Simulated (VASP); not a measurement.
# Ga16AsN15 (a cell with a defect) in VASP: notebook

The runs below take Ga16AsN15 (a cell with a defect) through single point, with PBE, LDA.

All numbers are computed with VASP 6.6.1; they aren't measurements. Logs are shortened: lines on timing, memory, paths and dates and some standing lists are left out, and cuts for length are marked.

### Step 1. The cell of the first run

The cell holds a defect, 32 atoms: a = 6.437 Å, b = 6.437 Å, c = 10.487 Å, α = 90.00°, β = 90.00°, γ = 120.00°.

### Step 2. Single point, PBE

INCAR

```
PREC     = Accurate       # precision mode
ENCUT    = 520            # plane-wave cutoff, eV
EDIFF    = 1E-6           # SCF threshold, eV
ISMEAR   = -1             # smearing method
SIGMA    = 0.01           # smearing width, eV
LREAL    = Auto         
LASPH    = T              # aspherical terms in the spheres
NELM     = 120            # most SCF steps
ALGO     = Normal         # electronic algorithm
ISIF     = 2              # what is computed and relaxed
LWAVE    = F              # write WAVECAR
LCHARG   = F              # write CHGCAR
GGA      = PE             # functional
NBANDS   = 166            # bands
GGA_COMPAT= F
```

KPOINTS

```
Automatic mesh
0
Gamma
  1 1 1
```

POSCAR

```
Ga16AsN15
1.0
    6.4372426918      0.0000000000      0.0000000000
   -3.2186213459      5.5748157015      0.0000000000
    0.0000000000      0.0000000000     10.4870679887
Ga N As
16 15 1
Direct
    0.3312358915      0.1627344336      0.2493757366
    0.1496105355      0.3014493521      0.5109606784
    0.3392450572      0.1671653997      0.7535305570
    0.1632715376      0.3283878879      0.9935766786
    0.3345071057      0.6639959617      0.2134409233
    0.1485306070      0.8502330555      0.5111713169
    0.3339435918      0.6646542579      0.7475295642
    0.1628318942      0.8358891279      0.9938603599
    0.8352958789      0.1635404596      0.2490757693
    0.6657678766      0.3332023975      0.4985311868
    0.8318001358      0.1670953393      0.7538055658
    0.6656255582      0.3334570551      1.0039196789
    0.8356170397      0.6676191582      0.2492528621
    0.6983475823      0.8498844289      0.5113438412
    0.8318516577      0.6596715856      0.7535632652
    0.6700406053      0.8356845390      0.9933914426
    0.3323781646      0.1670837183      0.4386648872
    0.1625029883      0.3218428723      0.1787408890
    0.3378721014      0.1692276155      0.9383363591
    0.1638575632      0.3248810031      0.6966799874
    0.1629901489      0.8358433923      0.1794448904
    0.3322158429      0.6665576905      0.9372324816
    0.1643788898      0.8349196899      0.6963808866
    0.8330682111      0.1664172616      0.4384573653
    0.6673552449      0.3320497004      0.1916634527
    0.8302147164      0.1690318468      0.9385023897
    0.6674143478      0.3316036485      0.6874045174
    0.8321136139      0.6668447565      0.4386558429
    0.6774192510      0.8369276847      0.1787056952
    0.8297987924      0.6613737563      0.9383732487
    0.6738627838      0.8348884266      0.6968440445
    0.3324237911      0.6678362697      0.4291285932
```

Potentials or basis: VASP PAW PBE potentials, release 64 (Ga_d, N, As).

Run with:

```sh
$ cat potpaw_PBE.64/Ga_d/POTCAR potpaw_PBE.64/N/POTCAR potpaw_PBE.64/As/POTCAR > POTCAR
$ mpirun -np 1 vasp_gam > vasp.out
```

OUTCAR:

```text
PREC = Accurate
   ENCUT = 520
   EDIFF = 1E-6
   ISMEAR = -1
   LREAL = Auto
   LASPH = T
   NELM = 120
   ISIF = 2
   GGA = PE

 ion  position               nearest neighbor table
   1  0.331  0.163  0.249-  21 1.96  25 1.97  18 1.97  17 1.99
   2  0.150  0.301  0.511-  24 1.93  17 1.93  20 1.95  32 2.22   6 2.90  14 2.91
   3  0.339  0.167  0.754-  19 1.94  23 1.95  20 1.95  27 1.96
   4  0.163  0.328  0.994-  18 1.94  26 1.95  19 1.95  22 1.98
   5  0.335  0.664  0.213-  18 1.94  29 1.95  21 1.95  32 2.26
   6  0.149  0.850  0.511-  28 1.93  17 1.93  23 1.95  32 2.22  14 2.90   2 2.90
   7  0.334  0.665  0.748-  20 1.97  31 1.97  23 1.97  22 1.99
   8  0.163  0.836  0.994-  21 1.95  30 1.95  19 1.95  22 1.98
   9  0.835  0.164  0.249-  29 1.96  18 1.97  25 1.97  24 1.99
  10  0.666  0.333  0.499-  17 1.96  28 1.96  24 1.97  27 1.98
  11  0.832  0.167  0.754-  26 1.94  20 1.95  31 1.95  27 1.96
  12  0.666  0.333  0.004-  19 1.95  30 1.95  26 1.96  25 1.97
  13  0.836  0.668  0.249-  25 1.97  21 1.97  29 1.97  28 1.99
  14  0.698  0.850  0.511-  24 1.93  28 1.93  31 1.95  32 2.21   6 2.90   2 2.91
  15  0.832  0.660  0.754-  30 1.94  23 1.95  31 1.95  27 1.96
  16  0.670  0.836  0.993-  29 1.94  26 1.95  30 1.95  22 1.97
  17  0.332  0.167  0.439-   2 1.93   6 1.93  10 1.96   1 1.99
  18  0.163  0.322  0.179-   5 1.94   4 1.94   9 1.97   1 1.97
  19  0.338  0.169  0.938-   3 1.94   8 1.95   4 1.95  12 1.95
  20  0.164  0.325  0.697-  11 1.95   3 1.95   2 1.95   7 1.97
[... 10 lines left out ...]
  31  0.674  0.835  0.697-  11 1.95  14 1.95  15 1.95   7 1.97
  32  0.332  0.668  0.429-  14 2.21   2 2.22   6 2.22   5 2.26

  LATTYP: Found a hexagonal cell.
 ALAT       =     6.4372426918
 C/A-ratio  =     1.6291242215

  Lattice vectors:

 A1 = (   6.4372426918,   0.0000000000,   0.0000000000)
 A2 = (  -3.2186213459,   5.5748157015,   0.0000000000)
 A3 = (   0.0000000000,   0.0000000000,  10.4870679887)

Analysis of symmetry for initial positions (statically):
=====================================================================
 Subroutine PRICEL returns:
 Original cell was already a primitive cell.

 Routine SETGRP: Setting up the symmetry group for a
 hexagonal supercell.

 Subroutine GETGRP returns: Found  1 space group operations
 (whereof  1 operations were pure point group operations)
 out of a pool of 24 trial point group operations.

The static configuration has the point symmetry C_1 .

Analysis of symmetry for dynamics (positions and initial velocities):
=====================================================================
 Subroutine PRICEL returns:
 Original cell was already a primitive cell.

 Routine SETGRP: Setting up the symmetry group for a
 hexagonal supercell.

 Subroutine GETGRP returns: Found  1 space group operations
 (whereof  1 operations were pure point group operations)
 out of a pool of 24 trial point group operations.

The dynamic configuration has the point symmetry C_1 .

 Subroutine INISYM returns: Found  1 space group operations
 (whereof  1 operations are pure point group operations),
 and found     1 'primitive' translations

----------------------------------------------------------------------------------------

                                     Primitive cell

  volume of cell :     376.3436

  direct lattice vectors                    reciprocal lattice vectors
     6.437242692  0.000000000  0.000000000     0.155346015  0.089689064  0.000000000
    -3.218621346  5.574815702  0.000000000     0.000000000  0.179378127  0.000000000
     0.000000000  0.000000000 10.487067989     0.000000000  0.000000000  0.095355537

  length of vectors
     6.437242692  6.437242692 10.487067989     0.179378127  0.179378127  0.095355537

  position of ions in fractional coordinates (direct lattice)
     0.331235892  0.162734434  0.249375737
     0.149610536  0.301449352  0.510960678
     0.339245057  0.167165400  0.753530557
     0.163271538  0.328387888  0.993576679
     0.334507106  0.663995962  0.213440923
     0.148530607  0.850233055  0.511171317
[... 24 lines left out ...]
     0.673862784  0.834888427  0.696844044
     0.332423791  0.667836270  0.429128593

  ion indices of the primitive-cell ions
   primitive index   ion index
                 1           1
                 2           2
                 3           3
                 4           4
                 5           5
                 6           6
[... 24 lines left out ...]
                31          31
                32          32

----------------------------------------------------------------------------------------

 KPOINTS: Automatic mesh

Automatic generation of k-mesh.
 Grid dimensions read from file:
 generate k-points for:    1    1    1

 Generating k-lattice:

  Cartesian coordinates                     Fractional coordinates (reciprocal lattice)
     0.155346015  0.089689064  0.000000000     1.000000000 -0.000000000  0.000000000
     0.000000000  0.179378127  0.000000000     0.000000000  1.000000000  0.000000000
     0.000000000  0.000000000  0.095355537     0.000000000  0.000000000  1.000000000

  Length of vectors
     0.179378127  0.179378127  0.095355537

  Shift w.r.t. Gamma in fractional coordinates (k-lattice)
     0.000000000  0.000000000  0.000000000

 Subroutine IBZKPT returns following result:
 ===========================================

 Found      1 irreducible k-points:

 Following reciprocal coordinates:
            Coordinates               Weight
  0.000000  0.000000  0.000000      1.000000
   k-points           NKPTS =      1   k-points in BZ     NKDIM =      1   number of bands    NBANDS=    166
   number of dos      NEDOS =    301   number of ions     NIONS =     32
   total plane-waves  NPLWV = 184320
   dimension x,y,z NGX =    48 NGY =   48 NGZ =   80
   dimension x,y,z NGXF=    96 NGYF=   96 NGZF=  160
   ions per type =              16  15   1
   NGX,Y,Z   is equivalent  to a cutoff of  12.40, 12.40, 12.68 a.u.
   NGXF,Y,Z  is equivalent  to a cutoff of  24.79, 24.79, 25.36 a.u.
 SYSTEM =  unknown system
   PREC   = accura    normal or accurate (medium, high low for compatibility)
   ISTART =      0    job   : 0-new  1-cont  2-samecut
   ICHARG =      2    charge: 1-file 2-atom 10-const
   ISPIN  =      1    spin polarized calculation?
   LNONCOLLINEAR =      F non collinear calculations
   LSORBIT =      F    spin-orbit coupling
   LASPH  =      T    aspherical Exc in radial PAW
   ENCUT  =  520.0 eV  38.22 Ry    6.18 a.u.  11.97 11.97 19.50*2*pi/ulx,y,z
   NELM   =    120;   NELMIN=  2; NELMDL= -5     # of ELM steps
   EDIFF  = 0.1E-05   stopping-criterion for ELM
   LREAL  =      T    real-space projection
   EDIFFG = 0.1E-04   stopping-criterion for IOM
   NSW    =      0    number of steps for IOM
   IBRION =     -1    ionic relax: 0-MD 1-quasi-New 2-CG
   NFREE  =      0    steps in history (QN), initial steepest desc. (CG)
   ISIF   =      2    stress and relaxation
   ISYM   =      2    0-nonsym 1-usesym 2-fastsym
   POTIM  = 0.5000    time-step for ionic-motion
   TEBEG  =    0.0;   TEEND  =   0.0 temperature during run
   PSTRESS=    0.0 pullay stress
   NELECT =     288.0000    total number of electrons
   NUPDOWN=      -1.0000    fix difference up-down
   EMIN   =  10.00;   EMAX   =-10.00  energy-range for DOS
   EFERMI =   0.00;   METHOD = LEGACY
   ISMEAR =    -1;   SIGMA  =   0.01  broadening in eV -4-tet -1-fermi 0-gaus
   EFERMI_NEDOS =   21; number of points for ismear=-14 and -15
   IALGO  =     38    algorithm
   IMIX   =      4    mixing-type and parameters
     AMIX     =   0.40;   BMIX     =  1.00
     AMIX_MAG =   1.60;   BMIX_MAG =  1.00
  volume/ion in A,a.u.               =      11.76        79.37
  Fermi-wavevector in a.u.,A,eV,Ry     =   1.497422  2.829717 30.507965  2.242272
  Thomas-Fermi vector in A             =   2.609312
   LORBIT       =      0    0 simple, 1 ext, 2 COOP (PROOUT), +10 PAW based schemes
   GGA     = PE    functional components
   LHFCALC =     F    Hartree Fock is set to
   AEXX    =    0.0000 exact exchange contribution
   IVDW    =     0    specifies the selected vdW correction
   LEPSILON=     F    determine dielectric tensor
   LRPA    =     F    only Hartree local field effects (RPA)
 non-spin polarized calculation
  energy-cutoff  :      520.00
  volume of cell :      376.34
 maximum number of plane-waves:      5057
 NGX is ok and might be reduce to    48
   NGX = 23   NGY = 23   NGZ = 39

 number of electron     287.9999995 magnetization

 Free energy of the ion-electron system (eV)
  ---------------------------------------------------
  ext. energy  EPLUGINS =         0.00000000
  ---------------------------------------------------
  free energy    TOTEN  =      -173.19287673 eV

  energy without entropy =     -173.19287673  energy(sigma->0) =     -173.19287673

 E-fermi :   6.9370     XC(G=0): -11.5496

 val. band max:        6.6185549591   @ k =   0.0000   0.0000   0.0000
 cond. band min:       7.1977923596   @ k =   0.0000   0.0000   0.0000
 fundamental gap:      0.5792374005
 Fermi energy:         6.9370294783

 k-point     1 :       0.0000    0.0000    0.0000
  band No.  band energies     occupation
      1     -10.4031      2.00000
      2      -9.9186      2.00000
      3      -9.8071      2.00000
      4      -9.6765      2.00000
      5      -9.6713      2.00000
      6      -9.6070      2.00000
[... 148 lines left out ...]
    155      10.1687      0.00000
    156      10.1844      0.00000
 [bands above 156 left out]

------------------------ aborting loop because EDIFF is reached ----------------------------------------

  FORCE on cell =-STRESS in cart. coord.  units (eV):
  Direction    XX          YY          ZZ          XY          YZ          ZX
  --------------------------------------------------------------------------------------
  -------------------------------------------------------------------------------------
  Total       33.9960455     34.1866302      7.6632112      0.1692720      0.0746265      0.0457311
  in kB      144.7286475    145.5400085     32.6239764      0.7206284      0.3177013      0.1946873
  external PRESSURE =     107.6308775 kB  Pullay stress =       0.0000000 kB

 VOLUME and BASIS-vectors are now :
 -----------------------------------------------------------------------------
  energy-cutoff  :      520.00
  volume of cell :      376.34
      direct lattice vectors                 reciprocal lattice vectors
     6.437242692  0.000000000  0.000000000     0.155346015  0.089689064  0.000000000
    -3.218621346  5.574815702  0.000000000     0.000000000  0.179378127  0.000000000
     0.000000000  0.000000000 10.487067989     0.000000000  0.000000000  0.095355537

 POSITION                                       TOTAL-FORCE (eV/Angst)
 -----------------------------------------------------------------------------------
      1.60847      0.90721      2.61522        -0.066953      0.063432      0.231682
     -0.00717      1.68052      5.35848         0.045074     -0.010122      0.123271
      1.64576      0.93192      7.90233        -0.105775      0.004136      0.253883
     -0.00594      1.83070     10.41971         0.048732     -0.088599      0.283438
      0.01615      3.70166      2.23837        -0.020735      0.048888      0.273821
     -1.78045      4.73989      5.36069         0.084300     -0.022453      0.089958
[... 24 lines left out ...]
      1.65063      4.65435      7.30785        -0.014449     -0.024594     -0.121921
     -0.00962      3.72306      4.50030        -0.032507      0.005544     -0.362325
 -----------------------------------------------------------------------------------
    total drift:                               -0.005525      0.008433      0.019184

  FREE ENERGIE OF THE ION-ELECTRON SYSTEM (eV)
  ---------------------------------------------------
  free  energy   TOTEN  =      -173.1928767316 eV

  energy  without entropy=     -173.1928767316  energy(sigma->0) =     -173.19287673
```

Wall time 4.5 min (1 thread of Intel Xeon 8259CL, shared host); peak memory 0.42 GiB.

Results:

- Free energy: -173.1929 eV
- Pressure: 10.8 GPa
- Largest force: 0.433 eV/Å

Forces on the atoms (eV/Å):
```
Ga  -0.067  0.063  0.232
Ga   0.045 -0.010  0.123
Ga  -0.106  0.004  0.254
Ga   0.049 -0.089  0.283
Ga  -0.021  0.049  0.274
Ga   0.084 -0.022  0.090
Ga  -0.029  0.024  0.266
Ga   0.018  0.005  0.316
Ga  -0.003  0.023  0.246
Ga   0.038 -0.009  0.210
Ga  -0.009  0.009  0.237
Ga   0.062 -0.032  0.115
Ga  -0.050  0.053  0.247
Ga   0.023 -0.026  0.096
Ga  -0.051  0.099  0.257
Ga   0.135  0.015  0.305
N   -0.129 -0.075 -0.143
N    0.010  0.021 -0.351
N    0.029 -0.008 -0.259
N    0.014  0.033 -0.135
N    0.011 -0.016 -0.433
N   -0.007 -0.007 -0.157
N   -0.004 -0.022 -0.099
N    0.143 -0.084 -0.139
N   -0.020 -0.022  0.120
N   -0.061  0.021 -0.264
N    0.004 -0.001 -0.429
N   -0.008  0.116 -0.144
N   -0.057 -0.057 -0.371
N    0.006 -0.038 -0.265
N   -0.014 -0.025 -0.122
As  -0.033  0.006 -0.362
```

Stress tensor (GPa, compression positive):
```
14.47  0.07  0.02
 0.07 14.55  0.03
 0.02  0.03  3.26
```

Levels at points of the mesh, in eV from the Fermi level:
| k point | band 141 | band 142 | band 143 | band 144 | band 145 | band 146 | band 147 | band 148 |
| --- | --- | --- | --- | --- | --- | --- | --- | --- |
| (0.00, 0.00, 0.00) | -1.59 | -1.20 | -0.33 | -0.32 | 0.26 | 2.06 | 2.36 | 2.46 |

Caveat: the k points lie up to 1.13 Å⁻¹ apart, too coarse for converged energies, forces and pressures.

### Step 3. Single point, PBE

INCAR

```
SYSTEM = Ga16AsN15
PREC = Accurate ; ENCUT = 520
EDIFF = 1E-6 ; ISMEAR = 0
SIGMA = 0.01 ; LREAL = Auto
LASPH = .True. ; NELM = 120
ALGO = Normal ; ISIF = 2
LWAVE = .False. ; LCHARG = .False.
GGA = PE ; NBANDS = 166
GGA_COMPAT = .False.
```

KPOINTS

```
Automatic mesh
0
Gamma
  1 1 1
  0.25 0.25 0.25
```

Edit POSCAR of step 2 so:

```diff
@@ -2,5 +2,5 @@
 1.0
-    6.4372426918      0.0000000000      0.0000000000
-   -3.2186213459      5.5748157015      0.0000000000
-    0.0000000000      0.0000000000     10.4870679887
+    6.4372426901      0.0000000029      0.0000000000
+   -3.2186213475      5.5748156985      0.0000000000
+    0.0000000000      0.0000000000     10.4870679900
 Ga N As
```

Potentials or basis: VASP PAW PBE potentials, release 64 (Ga_d, N, As).

Run with:

```sh
$ cat potpaw_PBE.64/Ga_d/POTCAR potpaw_PBE.64/N/POTCAR potpaw_PBE.64/As/POTCAR > POTCAR
$ mpirun -np 1 vasp_std > vasp.out
```

It took 27 min on 1 thread of Intel Xeon 8259CL, shared host; peak memory 0.59 GiB.

It converged, with:

* Free energy: -191.3565 eV
* Pressure: 7.8 GPa
* Largest force: 0.087 eV/Å
* Band gap on the k mesh: 3.54 eV

Forces on the atoms (eV/Å):
```
Ga  -0.053  0.058 -0.019
Ga   0.047  0.004  0.020
Ga  -0.043  0.033  0.010
Ga   0.048 -0.023 -0.022
Ga  -0.008  0.041 -0.002
Ga   0.064 -0.016 -0.003
Ga  -0.030  0.022 -0.011
Ga   0.063 -0.021  0.016
Ga  -0.015  0.029 -0.003
Ga   0.044 -0.015 -0.010
Ga  -0.067  0.042 -0.005
Ga   0.060 -0.031  0.024
Ga  -0.044  0.044 -0.002
Ga   0.019 -0.033 -0.004
Ga  -0.041  0.031  0.013
Ga   0.073 -0.017  0.000
N   -0.014 -0.032  0.008
N    0.011 -0.017  0.044
N   -0.015 -0.034  0.001
N    0.016  0.018 -0.024
N   -0.035  0.013 -0.078
N   -0.002 -0.010  0.014
N   -0.037 -0.003  0.025
N   -0.005 -0.008  0.013
N   -0.012 -0.025 -0.019
N   -0.024  0.001 -0.009
N    0.005 -0.004  0.015
N    0.008  0.008  0.005
N   -0.024 -0.040  0.023
N    0.008  0.013 -0.005
N    0.000 -0.014 -0.017
As   0.004 -0.016  0.003
```

Stress tensor (GPa, compression positive):
```
 6.68  0.03  0.00
 0.03  6.70  0.05
 0.00  0.05 10.13
```

Levels at points of the mesh, in eV from the valence-band top:
```csv
k point,band 140,band 141,band 142,band 143,band 144,band 145,band 146,band 147,band 148,band 149
"(0.25, 0.25, 0.25)",-1.14,-1.11,-0.80,-0.20,0.00,3.55,4.18,4.56,4.63,4.80
```

Caveat: the k points lie up to 0.56 Å⁻¹ apart.

(Part 1 of 4 ends here.)
